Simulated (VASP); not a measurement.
# SrC2 (P1) in VASP: single point with LDA

Aim: the single point of SrC2 with LDA.

Everything below comes from runs of VASP 6.6.1. Logs are shortened: lines on timing, memory, paths and dates and some standing lists are left out, and cuts for length are marked.

## (1) The cell of the first run

The typed cell holds 6 atoms: a = 3.711 Å, b = 3.711 Å, c = 7.422 Å, α = 85.43°, β = 85.43°, γ = 85.43°.

## (2) Single point, LDA

INCAR reads:

```
ALGO = Normal ; EDIFF = 1E-6
ENCUT = 1000 ; GGA_COMPAT = False
ISIF = 2 ; ISMEAR = 0
LASPH = True ; LCHARG = False
LREAL = False ; LWAVE = False
NBANDS = 27 ; NELM = 120
PREC = Accurate ; SIGMA = 0.15
```

KPOINTS reads:

```
k-points
0
Gamma
  2 2 1
```

POSCAR reads:

```
SrC2
1.0
    2.5173260000      1.4533790000      2.3066620000
   -2.5173260000      1.4533790000      2.3066620000
    0.0000000000     -5.8135140000      4.6133240000
Sr C
2 4
Direct
    0.0007904567     -0.0192264184     -0.0081436872
   -0.0003116699      0.0084472275      0.5183054601
    0.5395680595      0.6377905384      0.2769891432
    0.4490990993      0.4339651834      0.1657336826
    0.6258227994      0.5911562524      0.7665862329
    0.3820172006      0.4157224100      0.7165604138
```

Potentials or basis: VASP PAW LDA potentials, release 64 (Sr_sv, C_h).

Launch:

```bash
> cat potpaw_LDA.64/Sr_sv/POTCAR potpaw_LDA.64/C_h/POTCAR > POTCAR
> mpirun -np 1 vasp_std > vasp.out
```

OUTCAR:

```text
EDIFF = 1E-6
   ENCUT = 1000
   ISIF = 2
   ISMEAR = 0
   LASPH = True
   LREAL = False
   NELM = 120
   PREC = Accurate

 ion  position               nearest neighbor table
   1  0.001  0.981  0.992-   5 2.81   4 2.82   4 2.84   6 2.86   3 2.89   4 2.90   5 3.02   5 3.08
                             4 3.13   3 3.15   6 3.21   2 3.51   2 3.92   2 4.90   2 4.98   2 5.10
   2  1.000  0.008  0.518-   5 2.68   6 2.74   6 2.89   3 2.91   6 2.99   3 3.04   5 3.12   3 3.28
                             5 3.29   1 3.51   1 3.92   1 4.90   1 4.98   1 5.10
   3  0.540  0.638  0.277-   4 1.25   1 2.89   2 2.91   2 3.04   1 3.15   2 3.28
   4  0.449  0.434  0.166-   3 1.25   1 2.82   1 2.84   1 2.90   1 3.13
   5  0.626  0.591  0.767-   6 1.25   2 2.68   1 2.81   1 3.02   1 3.08   2 3.12   2 3.29
   6  0.382  0.416  0.717-   5 1.25   2 2.74   1 2.86   2 2.89   2 2.99   1 3.21

  LATTYP: Found a base centered monoclinic cell.
 ALAT       =     5.4527057870
 B/A-ratio  =     0.9233309474
 C/A-ratio  =     1.3610802473
 COS(beta)  =    -0.1083403966

  Lattice vectors:

 A1 = (  -2.5173260000,  -1.4533790000,  -2.3066620000)
 A2 = (   2.5173260000,  -1.4533790000,  -2.3066620000)
 A3 = (   0.0000000000,  -5.8135140000,   4.6133240000)

Analysis of symmetry for initial positions (statically):
=====================================================================
 Subroutine PRICEL returns:
 Original cell was already a primitive cell.

 Routine SETGRP: Setting up the symmetry group for a
 base centered monoclinic supercell.

 Subroutine GETGRP returns: Found  1 space group operations
 (whereof  1 operations were pure point group operations)
 out of a pool of  4 trial point group operations.

The static configuration has the point symmetry C_1 .

Analysis of symmetry for dynamics (positions and initial velocities):
=====================================================================
 Subroutine PRICEL returns:
 Original cell was already a primitive cell.

 Routine SETGRP: Setting up the symmetry group for a
 base centered monoclinic supercell.

 Subroutine GETGRP returns: Found  1 space group operations
 (whereof  1 operations were pure point group operations)
 out of a pool of  4 trial point group operations.

The dynamic configuration has the point symmetry C_1 .

 Subroutine INISYM returns: Found  1 space group operations
 (whereof  1 operations are pure point group operations),
 and found     1 'primitive' translations

----------------------------------------------------------------------------------------

                                     Primitive cell

  volume of cell :     101.2706

  direct lattice vectors                    reciprocal lattice vectors
     2.517326000  1.453379000  2.306662000     0.198623460  0.114675322  0.144508946
    -2.517326000  1.453379000  2.306662000    -0.198623460  0.114675322  0.144508946
     0.000000000 -5.813514000  4.613324000     0.000000000 -0.114675322  0.072254498

  length of vectors
     3.710785670  3.710785670  7.421570141     0.271080327  0.271080327  0.135540186

  position of ions in fractional coordinates (direct lattice)
     0.000790457  0.980773582  0.991856313
     0.999688330  0.008447227  0.518305460
     0.539568059  0.637790538  0.276989143
     0.449099099  0.433965183  0.165733683
     0.625822799  0.591156252  0.766586233
     0.382017201  0.415722410  0.716560414

  ion indices of the primitive-cell ions
   primitive index   ion index
                 1           1
                 2           2
                 3           3
                 4           4
                 5           5
                 6           6

----------------------------------------------------------------------------------------

 KPOINTS: k-points

Automatic generation of k-mesh.
 Grid dimensions read from file:
 generate k-points for:    2    2    1

 Generating k-lattice:

  Cartesian coordinates                     Fractional coordinates (reciprocal lattice)
     0.099311730  0.057337661  0.072254473     0.500000000  0.000000000  0.000000000
    -0.099311730  0.057337661  0.072254473     0.000000000  0.500000000  0.000000000
     0.000000000 -0.114675322  0.072254498     0.000000000  0.000000000  1.000000000

  Length of vectors
     0.135540164  0.135540164  0.135540186

  Shift w.r.t. Gamma in fractional coordinates (k-lattice)
     0.000000000  0.000000000  0.000000000

 -----------------------------------------------------------------------------
|                                                                             |
|           W    W    AA    RRRRR   N    N  II  N    N   GGGG   !!!           |
|           W    W   A  A   R    R  NN   N  II  NN   N  G    G  !!!           |
|           W    W  A    A  R    R  N N  N  II  N N  N  G       !!!           |
|           W WW W  AAAAAA  RRRRR   N  N N  II  N  N N  G  GGG   !            |
|           WW  WW  A    A  R   R   N   NN  II  N   NN  G    G                |
|           W    W  A    A  R    R  N    N  II  N    N   GGGG   !!!           |
|                                                                             |
|     Your reciprocal lattice and k-lattice belong to different lattice       |
|     classes:                                                                |
|                                                                             |
|        The reciprocal lattice is base-centered monoclinic,                  |
|        whereas your k-lattice is rhombohedral (trigonal).                   |
|                                                                             |
|     Results are often still useful ...                                      |
|                                                                             |
 -----------------------------------------------------------------------------

 Subroutine IBZKPT returns following result:
 ===========================================

 Found      4 irreducible k-points:

 Following reciprocal coordinates:
            Coordinates               Weight
  0.000000  0.000000  0.000000      1.000000
  0.500000  0.000000  0.000000      1.000000
  0.000000  0.500000  0.000000      1.000000
  0.500000  0.500000  0.000000      1.000000
   k-points           NKPTS =      4   k-points in BZ     NKDIM =      4   number of bands    NBANDS=     27
   number of dos      NEDOS =    301   number of ions     NIONS =      6
   total plane-waves  NPLWV = 128000
   dimension x,y,z NGX =    40 NGY =   40 NGZ =   80
   dimension x,y,z NGXF=    80 NGYF=   80 NGZF=  160
   ions per type =               2   4
   NGX,Y,Z   is equivalent  to a cutoff of  17.92, 17.92, 17.92 a.u.
   NGXF,Y,Z  is equivalent  to a cutoff of  35.84, 35.84, 35.84 a.u.
 SYSTEM =  unknown system
   PREC   = accura    normal or accurate (medium, high low for compatibility)
   ISTART =      0    job   : 0-new  1-cont  2-samecut
   ICHARG =      2    charge: 1-file 2-atom 10-const
   ISPIN  =      1    spin polarized calculation?
   LNONCOLLINEAR =      F non collinear calculations
   LSORBIT =      F    spin-orbit coupling
   LASPH  =      T    aspherical Exc in radial PAW
   ENCUT  = 1000.0 eV  73.50 Ry    8.57 a.u.   9.57  9.57 19.14*2*pi/ulx,y,z
   NELM   =    120;   NELMIN=  2; NELMDL= -5     # of ELM steps
   EDIFF  = 0.1E-05   stopping-criterion for ELM
   LREAL  =      F    real-space projection
[... 7 lines left out ...]
   TEBEG  =    0.0;   TEEND  =   0.0 temperature during run
   PSTRESS=    0.0 pullay stress
   NELECT =      36.0000    total number of electrons
   NUPDOWN=      -1.0000    fix difference up-down
   EMIN   =  10.00;   EMAX   =-10.00  energy-range for DOS
   EFERMI =   0.00;   METHOD = LEGACY
   ISMEAR =     0;   SIGMA  =   0.15  broadening in eV -4-tet -1-fermi 0-gaus
   EFERMI_NEDOS =   21; number of points for ismear=-14 and -15
   IALGO  =     38    algorithm
   IMIX   =      4    mixing-type and parameters
     AMIX     =   0.40;   BMIX     =  1.00
     AMIX_MAG =   1.60;   BMIX_MAG =  1.00
  volume/ion in A,a.u.               =      16.88       113.90
  Fermi-wavevector in a.u.,A,eV,Ry     =   1.159706  2.191526 18.298716  1.344918
  Thomas-Fermi vector in A             =   2.296296
   LORBIT       =      0    0 simple, 1 ext, 2 COOP (PROOUT), +10 PAW based schemes
   GGA     = CA    functional components
   LHFCALC =     F    Hartree Fock is set to
   AEXX    =    0.0000 exact exchange contribution
   IVDW    =     0    specifies the selected vdW correction
   LEPSILON=     F    determine dielectric tensor
   LRPA    =     F    only Hartree local field effects (RPA)
 non-spin polarized calculation
 Gauss-broadening in eV      SIGMA  =   0.15
  energy-cutoff  :     1000.00
  volume of cell :      101.27
 maximum number of plane-waves:      7274
 NGX is ok and might be reduce to    40
   NGX = 19   NGY = 19   NGZ = 39

 number of electron      36.0000000 magnetization

 Free energy of the ion-electron system (eV)
  ---------------------------------------------------
  ext. energy  EPLUGINS =         0.00000000
  ---------------------------------------------------
  free energy    TOTEN  =       -42.13437028 eV

  energy without entropy =      -42.13437028  energy(sigma->0) =      -42.13437028

 E-fermi :   2.7646     XC(G=0):  -9.9863

 val. band max:        2.0862880044   @ k =   0.5000   0.5000   0.0000
 cond. band min:       3.6217823669   @ k =   0.0000   0.0000   0.0000
 fundamental gap:      1.5354943625
 Fermi energy:         2.7646031923

 k-point     1 :       0.0000    0.0000    0.0000
  band No.  band energies     occupation
      1     -31.9726      2.00000
      2     -31.6386      2.00000
      3     -14.4090      2.00000
      4     -13.9377      2.00000
      5     -13.9022      2.00000
      6     -13.7258      2.00000
[... 19 lines left out ...]
     26       8.3750      0.00000
     27       8.8700      0.00000

 k-point     2 :       0.5000    0.0000    0.0000
  band No.  band energies     occupation
      1     -31.9411      2.00000
      2     -31.6066      2.00000
      3     -14.4358      2.00000
      4     -14.2372      2.00000
      5     -14.0788      2.00000
      6     -13.8843      2.00000
[... 19 lines left out ...]
     26       8.9800      0.00000
     27       9.5284      0.00000

 k-point     3 :       0.0000    0.5000    0.0000
  band No.  band energies     occupation
      1     -31.9407      2.00000
      2     -31.6064      2.00000
      3     -14.4647      2.00000
      4     -14.2309      2.00000
      5     -14.1039      2.00000
      6     -13.8645      2.00000
[... 19 lines left out ...]
     26       8.4944      0.00000
     27       9.4781      0.00000

 k-point     4 :       0.5000    0.5000    0.0000
  band No.  band energies     occupation
      1     -31.9108      2.00000
      2     -31.5762      2.00000
      3     -14.3308      2.00000
      4     -14.2679      2.00000
      5     -14.1471      2.00000
      6     -13.9791      2.00000
[... 19 lines left out ...]
     26       9.7465      0.00000
     27      10.0535      0.00000

------------------------ aborting loop because EDIFF is reached ----------------------------------------

  FORCE on cell =-STRESS in cart. coord.  units (eV):
  Direction    XX          YY          ZZ          XY          YZ          ZX
  --------------------------------------------------------------------------------------
  -------------------------------------------------------------------------------------
  Total       -1.2995288     -0.6888411      0.3382995     -0.3138153     -0.0004065     -0.4138720
  in kB      -20.5595228    -10.8979837      5.3521520     -4.9647939     -0.0064317     -6.5477664
  external PRESSURE =      -8.7017848 kB  Pullay stress =       0.0000000 kB

 VOLUME and BASIS-vectors are now :
 -----------------------------------------------------------------------------
  energy-cutoff  :     1000.00
  volume of cell :      101.27
      direct lattice vectors                 reciprocal lattice vectors
     2.517326000  1.453379000  2.306662000     0.198623460  0.114675322  0.144508946
    -2.517326000  1.453379000  2.306662000    -0.198623460  0.114675322  0.144508946
     0.000000000 -5.813514000  4.613324000     0.000000000 -0.114675322  0.072254498

 POSITION                                       TOTAL-FORCE (eV/Angst)
 -----------------------------------------------------------------------------------
     -2.46694     -4.33959      6.83989         0.004303     -0.365083      0.341827
      2.49528     -1.54797      4.71654         0.066830      0.396355     -0.435210
     -0.24726      0.10087      3.99361        -0.130480     -0.378485      0.546407
      0.03810      0.31993      2.80151         0.072785     -0.010699     -0.257788
      0.08727     -2.68783      6.34367        -0.149273      0.044110     -0.248696
     -0.08485     -3.00632      5.14584         0.135835      0.313801      0.053459
 -----------------------------------------------------------------------------------
    total drift:                               -0.000033     -0.000138      0.000180

  FREE ENERGIE OF THE ION-ELECTRON SYSTEM (eV)
  ---------------------------------------------------
  free  energy   TOTEN  =       -42.1343702780 eV

  energy  without entropy=      -42.1343702779  energy(sigma->0) =      -42.13437028
```

Run time: 31 s. Hardware: 1 thread of Intel Xeon Platinum 8259CL at 2.50GHz (Skylake/Cascade Lake), shared host; peak memory 0.27 GiB.

Results:

* Free energy: -42.1344 eV
* Pressure: -0.9 GPa
* Largest force: 0.677 eV/Å
* Band gap on the k mesh: 1.54 eV (least direct gap 2.26 eV)

Forces in eV/Å, atoms in the order of the input:
```
Sr   0.004 -0.365  0.342
Sr   0.067  0.396 -0.435
C   -0.130 -0.378  0.546
C    0.073 -0.011 -0.258
C   -0.149  0.044 -0.249
C    0.136  0.314  0.053
```

Levels at points of the mesh, in eV from the valence-band top:
```csv
k point,band 14,band 15,band 16,band 17,band 18,band 19,band 20,band 21,band 22,band 23
"(0.00, 0.00, 0.00)",-1.72,-1.24,-1.16,-0.92,-0.73,1.54,1.98,3.42,4.41,5.51
"(0.50, 0.00, 0.00)",-1.74,-1.48,-1.23,-1.01,-0.67,1.83,3.30,4.01,4.76,5.33
"(0.00, 0.50, 0.00)",-1.91,-1.63,-1.30,-0.81,-0.74,2.23,3.46,3.89,4.45,5.67
"(0.50, 0.50, 0.00)",-2.90,-2.35,-1.33,-0.84,0.00,2.27,3.99,4.69,5.75,6.07
```

Caveat: the k points lie up to 0.85 Å⁻¹ apart, too coarse for converged energies, forces and pressures. A k mesh can miss the band edges.
